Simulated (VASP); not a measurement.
# Ge (P6_3/mmc) in VASP: further runs

The runs below take Ge through single point, with PBE.

Everything below comes from runs of VASP 6.6.1. Logs are shortened: lines on timing, memory, paths and dates and some standing lists are left out, and cuts for length are marked.

## (1) The cell of the first run

The structure is hexagonal, space group P6_3/mmc (No. 194). The conventional cell has a = 3.025 Å, b = 3.025 Å, c = 4.689 Å, α = 90.00°, β = 90.00°, γ = 120.00°. Within 3.9 Å of Ge (site symmetry -6m2) lie 12 Ge at 2.92 to 3.02 Å.

This isn't the form of Ge at room conditions, which is diamond.

## (2) Single point, PBE (18.58 Å³/atom)

INCAR reads:

```
SYSTEM = Ge
PREC = Accurate
ENCUT = 520
EDIFF = 1E-7
ISMEAR = -1
SIGMA = 0.1
LREAL = .FALSE.
LASPH = .TRUE.
NELM = 100
ALGO = Normal
ISIF = 2
LWAVE = .FALSE.
LCHARG = .FALSE.
GGA = PE
NBANDS = 21
```

KPOINTS reads:

```
regular mesh
0
G
  19 19 11
  0 0 0
```

POSCAR reads:

```
Ge
1.0
    3.0248332352      0.0000000000      0.0000000000
   -1.5124166176      2.6195824239      0.0000000000
    0.0000000000      0.0000000000      4.6892095984
Ge
2
Direct
    0.3333333333      0.6666666667      0.2500000000
    0.6666666667      0.3333333333      0.7500000000
```

Potentials or basis: VASP PAW PBE potentials, release 64 (Ge_d).

Launch:

```
$ cat potpaw_PBE.64/Ge_d/POTCAR > POTCAR
$ mpirun -np 1 vasp_std > vasp.out
```

OUTCAR:

```text
SYSTEM = Ge
   PREC = Accurate
   ENCUT = 520
   EDIFF = 1E-7
   ISMEAR = -1
   LREAL = .FALSE.
   LASPH = .TRUE.
   NELM = 100
   ISIF = 2
   GGA = PE

 ion  position               nearest neighbor table
   1  0.333  0.667  0.250-
   2  0.667  0.333  0.750-

  LATTYP: Found a hexagonal cell.
 ALAT       =     3.0248332352
 C/A-ratio  =     1.5502373962

  Lattice vectors:

 A1 = (   3.0248332352,   0.0000000000,   0.0000000000)
 A2 = (  -1.5124166176,   2.6195824239,   0.0000000000)
 A3 = (   0.0000000000,   0.0000000000,   4.6892095984)

Analysis of symmetry for initial positions (statically):
=====================================================================
 Subroutine PRICEL returns:
 Original cell was already a primitive cell.

 Routine SETGRP: Setting up the symmetry group for a
 hexagonal supercell.

 Subroutine GETGRP returns: Found 24 space group operations
 (whereof 12 operations were pure point group operations)
 out of a pool of 24 trial point group operations.

The static configuration has the point symmetry D_3d.
 The point group associated with its full space group is D_6h.

Analysis of symmetry for dynamics (positions and initial velocities):
=====================================================================
 Subroutine PRICEL returns:
 Original cell was already a primitive cell.

 Routine SETGRP: Setting up the symmetry group for a
 hexagonal supercell.

 Subroutine GETGRP returns: Found 24 space group operations
 (whereof 12 operations were pure point group operations)
 out of a pool of 24 trial point group operations.

The dynamic configuration has the point symmetry D_3d.
 The point group associated with its full space group is D_6h.

 Subroutine INISYM returns: Found 24 space group operations
 (whereof 12 operations are pure point group operations),
 and found     1 'primitive' translations

----------------------------------------------------------------------------------------

                                     Primitive cell

  volume of cell :      37.1564

  direct lattice vectors                    reciprocal lattice vectors
     3.024833235  0.000000000  0.000000000     0.330596738  0.190870116  0.000000000
    -1.512416618  2.619582424  0.000000000     0.000000000  0.381740231  0.000000000
     0.000000000  0.000000000  4.689209598     0.000000000  0.000000000  0.213255556

  length of vectors
     3.024833235  3.024833235  4.689209598     0.381740231  0.381740231  0.213255556

  position of ions in fractional coordinates (direct lattice)
     0.333333333  0.666666667  0.250000000
     0.666666667  0.333333333  0.750000000

  ion indices of the primitive-cell ions
   primitive index   ion index
                 1           1
                 2           2

----------------------------------------------------------------------------------------

 KPOINTS: regular mesh

Automatic generation of k-mesh.
 Grid dimensions read from file:
 generate k-points for:   19   19   11

 Generating k-lattice:

  Cartesian coordinates                     Fractional coordinates (reciprocal lattice)
     0.017399828  0.010045796  0.000000000     0.052631579 -0.000000000  0.000000000
     0.000000000  0.020091591  0.000000000     0.000000000  0.052631579  0.000000000
     0.000000000  0.000000000  0.019386869     0.000000000  0.000000000  0.090909091

  Length of vectors
     0.020091591  0.020091591  0.019386869

  Shift w.r.t. Gamma in fractional coordinates (k-lattice)
     0.000000000  0.000000000  0.000000000

 Subroutine IBZKPT returns following result:
 ===========================================

 Found    240 irreducible k-points:

 Following reciprocal coordinates:
            Coordinates               Weight
  0.000000  0.000000  0.000000      1.000000
  0.052632 -0.000000  0.000000      6.000000
  0.105263 -0.000000  0.000000      6.000000
  0.157895  0.000000  0.000000      6.000000
  0.210526  0.000000  0.000000      6.000000
  0.263158  0.000000  0.000000      6.000000
[... 16 lines left out ...]
  0.263158  0.105263  0.000000     12.000000
  0.315789  0.105263  0.000000     12.000000
 [... further k-points ...]
   k-points           NKPTS =    240   k-points in BZ     NKDIM =    240   number of bands    NBANDS=     21
   number of dos      NEDOS =    301   number of ions     NIONS =      2
   total plane-waves  NPLWV =  20736
   dimension x,y,z NGX =    24 NGY =   24 NGZ =   36
   dimension x,y,z NGXF=    48 NGYF=   48 NGZF=   72
   ions per type =               2
   NGX,Y,Z   is equivalent  to a cutoff of  13.19, 13.19, 12.76 a.u.
   NGXF,Y,Z  is equivalent  to a cutoff of  26.38, 26.38, 25.53 a.u.
 SYSTEM =  Ge
   PREC   = accura    normal or accurate (medium, high low for compatibility)
   ISTART =      0    job   : 0-new  1-cont  2-samecut
   ICHARG =      2    charge: 1-file 2-atom 10-const
   ISPIN  =      1    spin polarized calculation?
   LNONCOLLINEAR =      F non collinear calculations
   LSORBIT =      F    spin-orbit coupling
   LASPH  =      T    aspherical Exc in radial PAW
   ENCUT  =  520.0 eV  38.22 Ry    6.18 a.u.   5.62  5.62  8.72*2*pi/ulx,y,z
   NELM   =    100;   NELMIN=  2; NELMDL= -5     # of ELM steps
   EDIFF  = 0.1E-06   stopping-criterion for ELM
   LREAL  =      F    real-space projection
   EDIFFG = 0.1E-05   stopping-criterion for IOM
   NSW    =      0    number of steps for IOM
   IBRION =     -1    ionic relax: 0-MD 1-quasi-New 2-CG
   NFREE  =      0    steps in history (QN), initial steepest desc. (CG)
   ISIF   =      2    stress and relaxation
   ISYM   =      2    0-nonsym 1-usesym 2-fastsym
   POTIM  = 0.5000    time-step for ionic-motion
   TEBEG  =    0.0;   TEEND  =   0.0 temperature during run
   PSTRESS=    0.0 pullay stress
   NELECT =      28.0000    total number of electrons
   NUPDOWN=      -1.0000    fix difference up-down
   EMIN   =  10.00;   EMAX   =-10.00  energy-range for DOS
   EFERMI =   0.00;   METHOD = LEGACY
   ISMEAR =    -1;   SIGMA  =   0.10  broadening in eV -4-tet -1-fermi 0-gaus
   EFERMI_NEDOS =   21; number of points for ismear=-14 and -15
   IALGO  =     38    algorithm
   IMIX   =      4    mixing-type and parameters
     AMIX     =   0.40;   BMIX     =  1.00
     AMIX_MAG =   1.60;   BMIX_MAG =  1.00
  volume/ion in A,a.u.               =      18.58       125.37
  Fermi-wavevector in a.u.,A,eV,Ry     =   1.489761  2.815239 30.196585  2.219386
  Thomas-Fermi vector in A             =   2.602628
   LORBIT       =      0    0 simple, 1 ext, 2 COOP (PROOUT), +10 PAW based schemes
   GGA     = PE    functional components
   LHFCALC =     F    Hartree Fock is set to
   AEXX    =    0.0000 exact exchange contribution
   IVDW    =     0    specifies the selected vdW correction
   LEPSILON=     F    determine dielectric tensor
   LRPA    =     F    only Hartree local field effects (RPA)
 non-spin polarized calculation
  energy-cutoff  :      520.00
  volume of cell :       37.16
 maximum number of plane-waves:      1019
 NGX is ok and might be reduce to    24

 number of electron      28.0000026 magnetization

 Free energy of the ion-electron system (eV)
  ---------------------------------------------------
  ext. energy  EPLUGINS =         0.00000000
  ---------------------------------------------------
  free energy    TOTEN  =        -8.35776423 eV

  energy without entropy =       -8.32649318  energy(sigma->0) =       -8.34212871

 E-fermi :   6.9679     XC(G=0): -11.3764

 val. band max:        6.9668572331   @ k =   0.3684   0.2632   0.2727
 cond. band min:       6.9785196395   @ k =   0.2632   0.2632   0.1818
 fundamental gap:      0.0116624063
 Fermi energy:         6.9678953973

 k-point     1 :       0.0000    0.0000    0.0000
  band No.  band energies     occupation
      1     -17.7853      2.00000
      2     -17.7777      2.00000
      3     -17.7777      2.00000
      4     -17.7689      2.00000
      5     -17.7687      2.00000
      6     -17.7687      2.00000
[... 13 lines left out ...]
     20      19.5155      0.00000
     21      20.8688      0.00000

 k-point     2 :       0.0526   -0.0000    0.0000
  band No.  band energies     occupation
      1     -17.7860      2.00000
      2     -17.7800      2.00000
      3     -17.7756      2.00000
      4     -17.7673      2.00000
      5     -17.7666      2.00000
      6     -17.7655      2.00000
[... 13 lines left out ...]
     20      19.3175      0.00000
     21      20.8148      0.00000

 k-point     3 :       0.1053   -0.0000    0.0000
  band No.  band energies     occupation
      1     -17.7907      2.00000
      2     -17.7804      2.00000
      3     -17.7694      2.00000
      4     -17.7648      2.00000
      5     -17.7647      2.00000
      6     -17.7641      2.00000
[... 13 lines left out ...]
     20      19.6208      0.00000
     21      20.9387      0.00000

 k-point     4 :       0.1579    0.0000    0.0000
  band No.  band energies     occupation
      1     -17.7984      2.00000
      2     -17.7785      2.00000
      3     -17.7690      2.00000
      4     -17.7689      2.00000
      5     -17.7601      2.00000
      6     -17.7600      2.00000
[... 13 lines left out ...]
     20      20.4622      0.00000
     21      20.6483      0.00000

 k-point     5 :       0.2105    0.0000    0.0000
  band No.  band energies     occupation
      1     -17.8070      2.00000
      2     -17.7768      2.00000
      3     -17.7748      2.00000
      4     -17.7737      2.00000
      5     -17.7550      2.00000
      6     -17.7482      2.00000
[... 13 lines left out ...]
     20      19.7087      0.00000
     21      20.8363      0.00000

 k-point     6 :       0.2632    0.0000    0.0000
  band No.  band energies     occupation
      1     -17.8155      2.00000
      2     -17.7816      2.00000
      3     -17.7787      2.00000
      4     -17.7762      2.00000
      5     -17.7489      2.00000
      6     -17.7355      2.00000
[... 13 lines left out ...]
     20      19.1422      0.00000
     21      20.5069      0.00000

 k-point     7 :       0.3158    0.0000    0.0000
  band No.  band energies     occupation
      1     -17.8233      2.00000
      2     -17.7886      2.00000
      3     -17.7833      2.00000
      4     -17.7766      2.00000
      5     -17.7424      2.00000
      6     -17.7232      2.00000
[... 13 lines left out ...]
     20      18.7048      0.00000
     21      20.1570      0.00000
[... 291 lines left out ...]
      1     -17.7913      2.00000
      2     -17.7908      2.00000
      3     -17.7733      2.00000
      4     -17.7693      2.00000
      5     -17.7584      2.00000
      6     -17.7511      2.00000
[... 13 lines left out ...]
     20      18.4880      0.00000
     21      19.3488      0.00000

 k-point    21 :       0.1579    0.1053    0.0000
  band No.  band energies     occupation
      1     -17.7990      2.00000
      2     -17.7871      2.00000
      3     -17.7801      2.00000
      4     -17.7723      2.00000
      5     -17.7543      2.00000
      6     -17.7430      2.00000
[... 13 lines left out ...]
     20      18.1864      0.00000
     21      19.1960      0.00000

 k-point    22 :       0.2105    0.1053    0.0000
  band No.  band energies     occupation
      1     -17.8070      2.00000
      2     -17.7879      2.00000
      3     -17.7821      2.00000
      4     -17.7754      2.00000
      5     -17.7505      2.00000
      6     -17.7323      2.00000
[... 13 lines left out ...]
     20      17.2942      0.00000
     21      20.3589      0.00000

 k-point    23 :       0.2632    0.1053    0.0000
  band No.  band energies     occupation
      1     -17.8143      2.00000
      2     -17.7958      2.00000
      3     -17.7781      2.00000
      4     -17.7776      2.00000
      5     -17.7458      2.00000
      6     -17.7215      2.00000
[... 13 lines left out ...]
     20      16.6460      0.00000
     21      21.2476      0.00000

 k-point    24 :       0.3158    0.1053    0.0000
  band No.  band energies     occupation
      1     -17.8203      2.00000
      2     -17.8028      2.00000
      3     -17.7802      2.00000
      4     -17.7748      2.00000
      5     -17.7401      2.00000
      6     -17.7248      2.00000
[... 13 lines left out ...]
     20      16.1945      0.00000
     21      21.4553      0.00000

 [... further k-points ...]

------------------------ aborting loop because EDIFF is reached ----------------------------------------

  FORCE on cell =-STRESS in cart. coord.  units (eV):
  Direction    XX          YY          ZZ          XY          YZ          ZX
  --------------------------------------------------------------------------------------
  -------------------------------------------------------------------------------------
  Total        0.4841034      0.4841034      1.1519774      0.0000000     -0.0000000      0.0000000
  in kB       20.8744770     20.8744770     49.6731156      0.0000000     -0.0000000      0.0000000
  external PRESSURE =      30.4740232 kB  Pullay stress =       0.0000000 kB

 VOLUME and BASIS-vectors are now :
 -----------------------------------------------------------------------------
  energy-cutoff  :      520.00
  volume of cell :       37.16
      direct lattice vectors                 reciprocal lattice vectors
     3.024833235  0.000000000  0.000000000     0.330596738  0.190870116  0.000000000
    -1.512416618  2.619582424  0.000000000     0.000000000  0.381740231  0.000000000
     0.000000000  0.000000000  4.689209598     0.000000000  0.000000000  0.213255556

 POSITION                                       TOTAL-FORCE (eV/Angst)
 -----------------------------------------------------------------------------------
     -0.00000      1.74639      1.17230        -0.000000     -0.000000      0.000000
      1.51242      0.87319      3.51691         0.000000      0.000000     -0.000000
 -----------------------------------------------------------------------------------
    total drift:                               -0.000000      0.000000      0.000000

  FREE ENERGIE OF THE ION-ELECTRON SYSTEM (eV)
  ---------------------------------------------------
  free  energy   TOTEN  =        -8.3577642321 eV

  energy  without entropy=       -8.3264931833  energy(sigma->0) =       -8.34212871
```

It took 1.9 min on 1 thread of Intel Xeon Platinum 8488C (Sapphire Rapids), shared host; peak memory 0.26 GiB.

Results:

| Property | Result |
| --- | --- |
| Free energy | -8.3578 eV |
| Pressure | 3.0 GPa |
| Band gap on the k mesh | zero (bands 14 and 15 overlap by 9.39 eV) |

Caveat: the cell stands under pressure.

## (3) Single point, PBE

This run uses another cell than the first one, of 19.35 Å³/atom.

INCAR reads:

```
SYSTEM = Ge
ALGO     = Normal         ! electronic algorithm
EDIFF    = 1E-7           ! SCF threshold, eV
ENCUT    = 520            ! plane-wave cutoff, eV
GGA      = PE             ! functional
ISIF     = 2              ! what is computed and relaxed
ISMEAR   = -1             ! smearing method
LASPH    = .TRUE.         ! aspherical terms in the spheres
LCHARG   = .FALSE.        ! write CHGCAR
LREAL    = .FALSE.        ! projectors in reciprocal space
LWAVE    = .FALSE.        ! write WAVECAR
NBANDS   = 21             ! bands
NELM     = 80             ! most SCF steps
PREC     = Accurate       ! precision mode
SIGMA    = 0.1            ! smearing width, eV
```

KPOINTS reads:

```
k-points
0
G
  19 19 11
  0 0 0
```

POSCAR reads:

```
Ge
1.0
    3.0662744565      0.0000000000      0.0000000000
   -1.5331372283      2.6554715743      0.0000000000
    0.0000000000      0.0000000000      4.7534533295
Ge
2
Direct
    0.3333333333      0.6666666667      0.2500000000
    0.6666666667      0.3333333333      0.7500000000
```

Potentials or basis: VASP PAW PBE potentials, release 64 (Ge_d).

Launch:

```
$ cat potpaw_PBE.64/Ge_d/POTCAR > POTCAR
$ mpirun -np 1 vasp_std > vasp.out
```

Wall time 1.9 min (1 thread of Intel Xeon Platinum 8488C (Sapphire Rapids), shared host); peak memory 0.27 GiB.

It converged, with:

```yaml
Free_energy: -8.3735 eV
Pressure: 0.2 GPa
Band_gap_on_the_k_mesh: zero (bands 14 and 15 overlap by 8.99 eV)
```

Stress tensor (GPa, compression positive):
```
-0.73  0.00  0.00
 0.00 -0.73  0.00
 0.00  0.00  2.01
```

Levels at points of the mesh, in eV from the Fermi level:
| k point | band 10 | band 11 | band 12 | band 13 | band 14 | band 15 | band 16 | band 17 | band 18 | band 19 |
| --- | --- | --- | --- | --- | --- | --- | --- | --- | --- | --- |
| (0.00, 0.00, 0.00) | -24.64 | -12.97 | -7.22 | -5.19 | 5.93 | 5.93 | 7.99 | 7.99 | 9.70 | 10.49 |

## (4) Single point, PBE (19.35 Å³/atom)

This run uses another cell than the first one, of 19.35 Å³/atom.

INCAR reads:

```
PREC = Accurate ; ENCUT = 520
EDIFF = 1E-6 ; ISMEAR = -1
SIGMA = 0.1 ; LREAL = F
LASPH = T ; NELM = 80
ALGO = Normal ; ISIF = 2
LWAVE = F ; LCHARG = T
GGA = PE ; LELF = T
LVHAR = T ; NBANDS = 21
```

KPOINTS reads:

```
Automatic mesh
0
Gamma
  19 19 11
```

POSCAR is that of step 3.

Launch:

```
$ cat potpaw_PBE.64/Ge_d/POTCAR > POTCAR
$ mpirun -np 1 vasp_std > vasp.out
```

It took 81 s on 1 thread of Intel Xeon Platinum 8488C (Sapphire Rapids), shared host; peak memory 0.27 GiB.

Results (log left out):

- Free energy: -8.3735 eV
- Pressure: 0.2 GPa
- Band gap on the k mesh: zero (bands 14 and 15 overlap by 8.99 eV)

Stress tensor (GPa, compression positive):
```
-0.74  0.00  0.00
 0.00 -0.74  0.00
 0.00  0.00  1.99
```

Levels at points of the mesh, in eV from the Fermi level:
```
           k point  band 12  band 13  band 14  band 15  band 16  band 17
(0.00, 0.00, 0.00)    -7.22    -5.19     5.93     5.93     7.99     7.99
```
